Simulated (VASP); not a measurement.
# Bi2Se3 in VASP: further runs

Runs on Bi2Se3. Level: PBE. Tasks: single point.

Program: VASP 6.6.1. These are calculated values, not measurements. Logs are shortened: lines on timing, memory, paths and dates and some standing lists are left out, and cuts for length are marked.

**1. The cell of the first run**

The cell holds a disordered packing, 20 atoms: a = 9.186 Å, b = 8.860 Å, c = 8.454 Å, α = 92.24°, β = 92.47°, γ = 85.02°.

**2. Single point, PBE**

File INCAR:

```
PREC = Accurate
ENCUT = 400
EDIFF = 1E-6
ISMEAR = -1
SIGMA = 0.0758
LREAL = F
LASPH = T
NELM = 120
ALGO = Normal
ISIF = 2
LWAVE = F
LCHARG = F
GGA = PE
ISYM = 0
NBANDS = 112
GGA_COMPAT = F
```

File KPOINTS:

```
Automatic mesh
0
Gamma
  1 1 1
  0.25 0.25 0.25
```

File POSCAR:

```
Bi2Se3
1.0
    9.1762160000      0.3902480000     -0.1859800000
    0.3902480000      8.8502800000     -0.1649730000
   -0.1859800000     -0.1649730000      8.4500800000
Bi Se
8 12
Direct
    0.1963935947      0.9627198690      0.9850497351
    0.2431238758      0.2668207463      0.2252363762
    0.9281234955      0.1780061005      0.4515173357
    0.8588382304      0.5188604367      0.3637507215
    0.7021722047      0.7333680784      0.7475655755
    0.3991073018      0.5976077121      0.0608184908
    0.6748531967      0.2584910058      0.1574432709
    0.3753502261      0.1633358141      0.6738639911
    0.3982190391      0.7766417558      0.7304054751
    0.5685645037      0.6035044186      0.3913382549
    0.6555189215      0.0586846738      0.8458156367
    0.5988235352      0.2278305461      0.5056270579
    0.0145814179      0.3354280286      0.0304191700
    0.2874227457      0.4499053208      0.4920090831
    0.6507799140      0.5043783901      0.9357442609
    0.9496725726      0.8340766116      0.9875760023
    0.1009596480      0.8616372272      0.5951217448
    0.2790971331      0.9626285815      0.4166171456
    0.6087027121      0.9777530540      0.1275015603
    0.8829626839      0.3890779334      0.6707344491
```

Potentials or basis: VASP PAW PBE potentials, release 64 (Bi_d, Se).

Command:

```bash
$ cat potpaw_PBE.64/Bi_d/POTCAR potpaw_PBE.64/Se/POTCAR > POTCAR
$ mpirun -np 1 vasp_std > vasp.out
```

OUTCAR:

```text
PREC = Accurate
   ENCUT = 400
   EDIFF = 1E-6
   ISMEAR = -1
   LREAL = F
   LASPH = T
   NELM = 120
   ISIF = 2
   GGA = PE
   ISYM = 0

 ion  position               nearest neighbor table
   1  0.196  0.963  0.985-  16 2.63   9 3.21   2 3.36   6 3.65   8 3.75
   2  0.243  0.267  0.225-  13 2.65  14 2.76  18 3.18   1 3.36   3 3.69   6 3.71
   3  0.928  0.178  0.452-  20 2.60  12 3.07   4 3.14  17 3.34   7 3.38   2 3.69
   4  0.859  0.519  0.364-  10 2.72  20 2.87   3 3.14   7 3.37
   5  0.702  0.733  0.748-  15 2.71   9 2.78  11 2.97  16 3.15
   6  0.399  0.598  0.061-  15 2.64  10 3.14   9 3.27   1 3.65   2 3.71   7 3.85
   7  0.675  0.258  0.157-  19 2.61  15 2.92  12 3.08  11 3.12   4 3.37   3 3.38   6 3.85
   8  0.375  0.163  0.674-  12 2.66  18 2.91  11 2.99  14 3.05   1 3.75
   9  0.398  0.777  0.730-   5 2.78   1 3.21   6 3.27
  10  0.569  0.604  0.391-   4 2.72   6 3.14
  11  0.656  0.059  0.846-  19 2.58   5 2.97   8 2.99   7 3.12
  12  0.599  0.228  0.506-   8 2.66   3 3.07   7 3.08
  13  0.015  0.335  0.030-   2 2.65
  14  0.287  0.450  0.492-   2 2.76   8 3.05
  15  0.651  0.504  0.936-   6 2.64   5 2.71   7 2.92
  16  0.950  0.834  0.988-   1 2.63   5 3.15
  17  0.101  0.862  0.595-  18 2.52   3 3.34
  18  0.279  0.963  0.417-  17 2.52   8 2.91   2 3.18
  19  0.609  0.978  0.128-  11 2.58   7 2.61
  20  0.883  0.389  0.671-   3 2.60   4 2.87

IMPORTANT INFORMATION: All symmetrisations will be switched off!
NOSYMM: (Re-)initialisation of all symmetry stuff for point group C_1.

----------------------------------------------------------------------------------------

                                     Primitive cell

  volume of cell :     684.4298

  direct lattice vectors                    reciprocal lattice vectors
     9.176216000  0.390248000 -0.185980000     0.109227214 -0.004773236  0.002310821
     0.390248000  8.850280000 -0.164973000    -0.004773236  0.113240501  0.002105767
    -0.185980000 -0.164973000  8.450080000     0.002310821  0.002105767  0.118434046

  length of vectors
     9.186393315  8.860415660  8.453736254     0.109355878  0.113360615  0.118475303

  position of ions in fractional coordinates (direct lattice)
     0.196393595  0.962719869  0.985049735
     0.243123876  0.266820746  0.225236376
     0.928123496  0.178006100  0.451517336
     0.858838230  0.518860437  0.363750721
     0.702172205  0.733368078  0.747565575
     0.399107302  0.597607712  0.060818491
[... 12 lines left out ...]
     0.608702712  0.977753054  0.127501560
     0.882962684  0.389077933  0.670734449

  ion indices of the primitive-cell ions
   primitive index   ion index
                 1           1
                 2           2
                 3           3
                 4           4
                 5           5
                 6           6
[... 12 lines left out ...]
                19          19
                20          20

----------------------------------------------------------------------------------------

 KPOINTS: Automatic mesh

Automatic generation of k-mesh.
 Grid dimensions read from file:
 generate k-points for:    1    1    1

 Generating k-lattice:

  Cartesian coordinates                     Fractional coordinates (reciprocal lattice)
     0.109227214 -0.004773236  0.002310821     1.000000000  0.000000000 -0.000000000
    -0.004773236  0.113240501  0.002105767     0.000000000  1.000000000  0.000000000
     0.002310821  0.002105767  0.118434046     0.000000000  0.000000000  1.000000000

  Length of vectors
     0.109355878  0.113360615  0.118475303

  Shift w.r.t. Gamma in fractional coordinates (k-lattice)
     0.250000000  0.250000000  0.250000000

 Subroutine IBZKPT returns following result:
 ===========================================

 Found      1 irreducible k-points:

 Following reciprocal coordinates:
            Coordinates               Weight
  0.250000  0.250000  0.250000      2.000000
   k-points           NKPTS =      1   k-points in BZ     NKDIM =      1   number of bands    NBANDS=    112
   number of dos      NEDOS =    301   number of ions     NIONS =     20
   total plane-waves  NPLWV = 201600
   dimension x,y,z NGX =    60 NGY =   60 NGZ =   56
   dimension x,y,z NGXF=   120 NGYF=  120 NGZF=  112
   ions per type =               8  12
   NGX,Y,Z   is equivalent  to a cutoff of  10.86, 11.26, 11.01 a.u.
   NGXF,Y,Z  is equivalent  to a cutoff of  21.72, 22.52, 22.03 a.u.
 SYSTEM =  unknown system
   PREC   = accura    normal or accurate (medium, high low for compatibility)
   ISTART =      0    job   : 0-new  1-cont  2-samecut
   ICHARG =      2    charge: 1-file 2-atom 10-const
   ISPIN  =      1    spin polarized calculation?
   LNONCOLLINEAR =      F non collinear calculations
   LSORBIT =      F    spin-orbit coupling
   LASPH  =      T    aspherical Exc in radial PAW
   ENCUT  =  400.0 eV  29.40 Ry    5.42 a.u.  14.98 14.45 13.79*2*pi/ulx,y,z
   NELM   =    120;   NELMIN=  2; NELMDL= -5     # of ELM steps
   EDIFF  = 0.1E-05   stopping-criterion for ELM
   LREAL  =      F    real-space projection
   EDIFFG = 0.1E-04   stopping-criterion for IOM
   NSW    =      0    number of steps for IOM
   IBRION =     -1    ionic relax: 0-MD 1-quasi-New 2-CG
   NFREE  =      0    steps in history (QN), initial steepest desc. (CG)
   ISIF   =      2    stress and relaxation
   ISYM   =      0    0-nonsym 1-usesym 2-fastsym
   POTIM  = 0.5000    time-step for ionic-motion
   TEBEG  =    0.0;   TEEND  =   0.0 temperature during run
   PSTRESS=    0.0 pullay stress
   NELECT =     192.0000    total number of electrons
   NUPDOWN=      -1.0000    fix difference up-down
   EMIN   =  10.00;   EMAX   =-10.00  energy-range for DOS
   EFERMI =   0.00;   METHOD = LEGACY
   ISMEAR =    -1;   SIGMA  =   0.08  broadening in eV -4-tet -1-fermi 0-gaus
   EFERMI_NEDOS =   21; number of points for ismear=-14 and -15
   IALGO  =     38    algorithm
   IMIX   =      4    mixing-type and parameters
     AMIX     =   0.40;   BMIX     =  1.00
     AMIX_MAG =   1.60;   BMIX_MAG =  1.00
  volume/ion in A,a.u.               =      34.22       230.94
  Fermi-wavevector in a.u.,A,eV,Ry     =   1.071681  2.025184 15.626299  1.148501
  Thomas-Fermi vector in A             =   2.207429
   LORBIT       =      0    0 simple, 1 ext, 2 COOP (PROOUT), +10 PAW based schemes
   GGA     = PE    functional components
   LHFCALC =     F    Hartree Fock is set to
   AEXX    =    0.0000 exact exchange contribution
   IVDW    =     0    specifies the selected vdW correction
   LEPSILON=     F    determine dielectric tensor
   LRPA    =     F    only Hartree local field effects (RPA)
 non-spin polarized calculation
  energy-cutoff  :      400.00
  volume of cell :      684.43
 maximum number of plane-waves:     12438
 NGX is ok and might be reduce to    60

 number of electron     192.0000008 magnetization

 Free energy of the ion-electron system (eV)
  ---------------------------------------------------
  ext. energy  EPLUGINS =         0.00000000
  ---------------------------------------------------
  free energy    TOTEN  =       -70.70800841 eV

  energy without entropy =      -70.60272726  energy(sigma->0) =      -70.65536784

 E-fermi :   3.3396     XC(G=0):  -8.5428

 val. band max:        3.1511646058   @ k =   0.2500   0.2500   0.2500
 cond. band min:       3.5172389795   @ k =   0.2500   0.2500   0.2500
 fundamental gap:      0.3660743737
 Fermi energy:         3.3395586177

 k-point     1 :       0.2500    0.2500    0.2500
  band No.  band energies     occupation
      1     -20.1074      2.00000
      2     -20.1027      2.00000
      3     -20.0865      2.00000
      4     -20.0821      2.00000
      5     -20.0784      2.00000
      6     -20.0427      2.00000
[... 100 lines left out ...]
    107       5.0834      0.00000
    108       5.2140      0.00000
 [bands above 108 left out]

------------------------ aborting loop because EDIFF is reached ----------------------------------------

  FORCE on cell =-STRESS in cart. coord.  units (eV):
  Direction    XX          YY          ZZ          XY          YZ          ZX
  --------------------------------------------------------------------------------------
  -------------------------------------------------------------------------------------
  Total        0.1379599      1.3667790     -5.4859875     -0.4446079     -0.3650342     -0.3619838
  in kB        0.3229493      3.1994843    -12.8421134     -1.0407799     -0.8545063     -0.8473657
  external PRESSURE =      -3.1065599 kB  Pullay stress =       0.0000000 kB

 VOLUME and BASIS-vectors are now :
 -----------------------------------------------------------------------------
  energy-cutoff  :      400.00
  volume of cell :      684.43
      direct lattice vectors                 reciprocal lattice vectors
     9.176216000  0.390248000 -0.185980000     0.109227214 -0.004773236  0.002310821
     0.390248000  8.850280000 -0.164973000    -0.004773236  0.113240501  0.002105767
    -0.185980000 -0.164973000  8.450080000     0.002310821  0.002105767  0.118434046

 POSITION                                       TOTAL-FORCE (eV/Angst)
 -----------------------------------------------------------------------------------
      1.99465      8.43448      8.12840        -0.246346     -0.360000     -0.709731
      2.29319      2.41916      1.81403         0.630234      0.279665      0.163752
      8.50215      1.86311      3.61338        -0.334904     -1.209364      0.205897
      8.01572      4.86721      2.82840         0.440973      0.643396      0.093430
      6.59045      6.64121      6.06541         0.089817      0.518517     -0.447001
      3.88420      5.43471      0.34111        -0.132148      0.147884      0.577401
[... 12 lines left out ...]
      5.94344      8.86990      0.80289        -0.301383     -1.187884     -0.537750
      8.12935      3.67737      5.43936         0.614896      0.703579      0.050459
 -----------------------------------------------------------------------------------
    total drift:                               -0.002907      0.000218      0.001017

  FREE ENERGIE OF THE ION-ELECTRON SYSTEM (eV)
  ---------------------------------------------------
  free  energy   TOTEN  =       -70.7080084108 eV

  energy  without entropy=      -70.6027272602  energy(sigma->0) =      -70.65536784
```

It took 3.7 min on 1 thread of Intel Xeon 8259CL, shared host; peak memory 0.48 GiB.

Results:

```yaml
Free_energy: -70.7080 eV
Pressure: -0.3 GPa
Largest_force: 1.338 eV/Å
```

Forces on the atoms (eV/Å):
```
Bi  -0.246 -0.360 -0.710
Bi   0.630  0.280  0.164
Bi  -0.335 -1.209  0.206
Bi   0.441  0.643  0.093
Bi   0.090  0.519 -0.447
Bi  -0.132  0.148  0.577
Bi   0.233  0.901  0.526
Bi  -0.249 -0.312 -0.413
Se  -0.270 -0.197  0.894
Se   0.055  0.105 -0.515
Se  -0.338  0.000  0.365
Se   0.528 -0.138 -0.156
Se  -0.201 -0.087  0.039
Se  -0.757 -0.268 -0.009
Se   0.179 -0.102 -0.297
Se   0.688 -0.243  0.109
Se   0.130  1.131 -0.445
Se  -0.758 -0.325  0.505
Se  -0.301 -1.188 -0.538
Se   0.615  0.704  0.050
```

Levels at points of the mesh, in eV from the Fermi level:
| k point | band 94 | band 95 | band 96 | band 97 | band 98 | band 99 |
| --- | --- | --- | --- | --- | --- | --- |
| (0.25, 0.25, 0.25) | -0.48 | -0.33 | -0.19 | 0.18 | 0.40 | 0.61 |

Caveat: the k points lie up to 0.74 Å⁻¹ apart; the atoms stand as in a frame of molecular dynamics; spin-orbit coupling is left out, which moves the levels of the heavy elements.

**3. Single point, PBE**

File INCAR:

```
SYSTEM = Bi2Se3
PREC     = Accurate       ! precision mode
ENCUT    = 400            ! plane-wave cutoff, eV
EDIFF    = 1E-6           ! SCF threshold, eV
ISMEAR   = -1             ! smearing method
SIGMA    = 0.0758         ! smearing width, eV
LREAL    = .False.        ! projectors in reciprocal space
LASPH    = .True.         ! aspherical terms in the spheres
NELM     = 120            ! most SCF steps
ALGO     = Normal         ! electronic algorithm
ISIF     = 2              ! what is computed and relaxed
LWAVE    = .False.        ! write WAVECAR
LCHARG   = .False.        ! write CHGCAR
GGA      = PE             ! functional
NBANDS   = 112            ! bands
ISYM     = 0            
GGA_COMPAT= .False.
```

KPOINTS is that of step 2.

File POSCAR:

```
Bi2Se3
1.0
    9.1762160000      0.3902480000     -0.1859800000
    0.3902480000      8.8502800000     -0.1649730000
   -0.1859800000     -0.1649730000      8.4500800000
Bi Se
8 12
Direct
    0.1935482745      0.9638643698      0.9785563811
    0.2439660353      0.2690675059      0.2223577383
    0.9279760856      0.1678123218      0.4494968680
    0.8654789334      0.5200367158      0.3725880452
    0.6962247354      0.7411466109      0.7503308911
    0.4043969255      0.5944470657      0.0612771070
    0.6751990001      0.2594907560      0.1614561612
    0.3755972822      0.1703755864      0.6816675054
    0.3915741066      0.7661037434      0.7328693202
    0.5757912196      0.5983701935      0.3895008777
    0.6401073106      0.0460424494      0.8400415048
    0.6044202362      0.2209046383      0.4932424754
    0.0109328822      0.3456731325      0.0308083511
    0.2826372672      0.4350005951      0.4857443044
    0.6524569744      0.5020426121      0.9275258251
    0.9591928096      0.8234281687      0.9923680124
    0.1067345093      0.8679024717      0.6041462280
    0.2787340091      0.9520207089      0.3947932639
    0.6077324477      0.9786504368      0.1186664480
    0.8779729771      0.3961707459      0.6682198146
```

Potentials or basis: VASP PAW PBE potentials, release 64 (Bi_d, Se).

Command:

```bash
$ cat potpaw_PBE.64/Bi_d/POTCAR potpaw_PBE.64/Se/POTCAR > POTCAR
$ mpirun -np 1 vasp_std > vasp.out
```

Run time: 3.9 min. Hardware: 1 thread of Intel Xeon 8259CL, shared host; peak memory 0.48 GiB.

Results (log left out):

```
Free energy   : -70.8488 eV
Pressure      : -0.2 GPa
Largest force : 1.301 eV/Å
```

Forces on the atoms (eV/Å):
```
Bi   0.023 -0.180 -0.599
Bi   0.513 -0.138 -0.405
Bi  -0.394 -0.595  0.652
Bi   0.576  0.597 -0.161
Bi   0.294  0.036 -0.682
Bi  -0.115  0.156  0.505
Bi   0.239  1.068  0.457
Bi  -0.281 -0.408 -1.079
Se  -0.295 -0.235  0.930
Se  -0.134  0.103 -0.562
Se   0.263  0.631  0.414
Se   0.201 -0.334  0.208
Se  -0.021 -0.190  0.145
Se  -0.674  0.244  0.474
Se   0.066 -0.344 -0.097
Se   0.254 -0.242 -0.101
Se  -0.013  1.005 -0.767
Se  -0.855  0.022  0.980
Se  -0.392 -1.201 -0.182
Se   0.744  0.002 -0.132
```

Stress tensor (GPa, compression positive):
```
 0.11 -0.06  0.19
-0.06  0.45 -0.13
 0.19 -0.13 -1.17
```

Levels at points of the mesh, in eV from the Fermi level:
| k point | band 93 | band 94 | band 95 | band 96 | band 97 | band 98 | band 99 | band 100 |
| --- | --- | --- | --- | --- | --- | --- | --- | --- |
| (0.25, 0.25, 0.25) | -0.65 | -0.50 | -0.36 | -0.15 | 0.15 | 0.38 | 0.57 | 0.68 |

Caveat: the k points lie up to 0.74 Å⁻¹ apart; the atoms stand as in a frame of molecular dynamics; spin-orbit coupling is left out, which moves the levels of the heavy elements.

**4. Single point, PBE**

File INCAR:

```
ALGO     = Normal         # electronic algorithm
EDIFF    = 1E-6           # SCF threshold, eV
ENCUT    = 400            # plane-wave cutoff, eV
GGA      = PE             # functional
GGA_COMPAT= False        
ISIF     = 2              # what is computed and relaxed
ISMEAR   = -1             # smearing method
ISYM     = 0            
LASPH    = True           # aspherical terms in the spheres
LCHARG   = False          # write CHGCAR
LREAL    = False          # projectors in reciprocal space
LWAVE    = False          # write WAVECAR
NBANDS   = 112            # bands
NELM     = 120            # most SCF steps
PREC     = Accurate       # precision mode
SIGMA    = 0.05           # smearing width, eV
```

KPOINTS is that of step 3.

File POSCAR:

```
Bi2Se3
1.0
    9.1762160000      0.3902480000     -0.1859800000
    0.3902480000      8.8502800000     -0.1649730000
   -0.1859800000     -0.1649730000      8.4500800000
Bi Se
8 12
Direct
    0.1902902473      0.9627057104      0.9781932987
    0.2442487094      0.2661889599      0.2223175835
    0.9287505530      0.1640308133      0.4482653044
    0.8679697236      0.5174225370      0.3733991580
    0.6973750052      0.7443126303      0.7522163448
    0.4029513397      0.5947374316      0.0623541444
    0.6744995483      0.2626659054      0.1605408716
    0.3735758316      0.1711768379      0.6785726513
    0.3923261169      0.7669424558      0.7382296510
    0.5746777938      0.5978140619      0.3899468118
    0.6412668027      0.0468227609      0.8448875385
    0.6069524299      0.2183699006      0.4811862314
    0.0137913095      0.3484272162      0.0367784673
    0.2813090581      0.4398717971      0.4853573965
    0.6524386861      0.5043505101      0.9288315334
    0.9647289656      0.8193520160      0.9893152790
    0.1086257571      0.8724681847      0.6002601055
    0.2774301030      0.9529291054      0.3987376479
    0.6090331472      0.9753241631      0.1164427009
    0.8780208875      0.3996010005      0.6687375386
```

Command:

```bash
$ cat potpaw_PBE.64/Bi_d/POTCAR potpaw_PBE.64/Se/POTCAR > POTCAR
$ mpirun -np 1 vasp_std > vasp.out
```

Run time: 4.1 min. Hardware: 1 thread of Intel Xeon 8259CL, shared host; peak memory 0.48 GiB.

The run converged. Its results:

```
Free energy   : -71.0273 eV
Pressure      : -0.1 GPa
Largest force : 1.277 eV/Å
```

Forces in eV/Å, atoms in the order of the input:
```
Bi   0.503  0.082 -0.624
Bi   0.646  0.044 -0.186
Bi  -0.537 -0.345  0.851
Bi   0.455  0.698 -0.207
Bi   0.214 -0.049 -0.697
Bi  -0.042  0.170  0.525
Bi   0.100  0.786  0.428
Bi  -0.050 -0.359 -1.224
Se  -0.289 -0.241  0.832
Se  -0.020  0.051 -0.606
Se   0.205  0.707  0.105
Se   0.027 -0.421  0.563
Se  -0.117 -0.153 -0.060
Se  -0.649 -0.034  0.365
Se   0.079 -0.314 -0.159
Se  -0.158 -0.449 -0.019
Se  -0.170  0.887 -0.657
Se  -0.641  0.097  0.935
Se  -0.326 -0.874  0.067
Se   0.769 -0.283 -0.231
```

Stress tensor (GPa, compression positive):
```
 0.22  0.09  0.10
 0.09  0.18 -0.44
 0.10 -0.44 -0.79
```

Levels at points of the mesh, in eV from the Fermi level:
```
           k point  band 94  band 95  band 96  band 97  band 98  band 99
(0.25, 0.25, 0.25)    -0.54    -0.37    -0.14     0.14     0.36     0.57
```

Caveat: the k points lie up to 0.74 Å⁻¹ apart; the atoms stand as in a frame of molecular dynamics; spin-orbit coupling is left out, which moves the levels of the heavy elements.

(Part 1 of 2 ends here.)
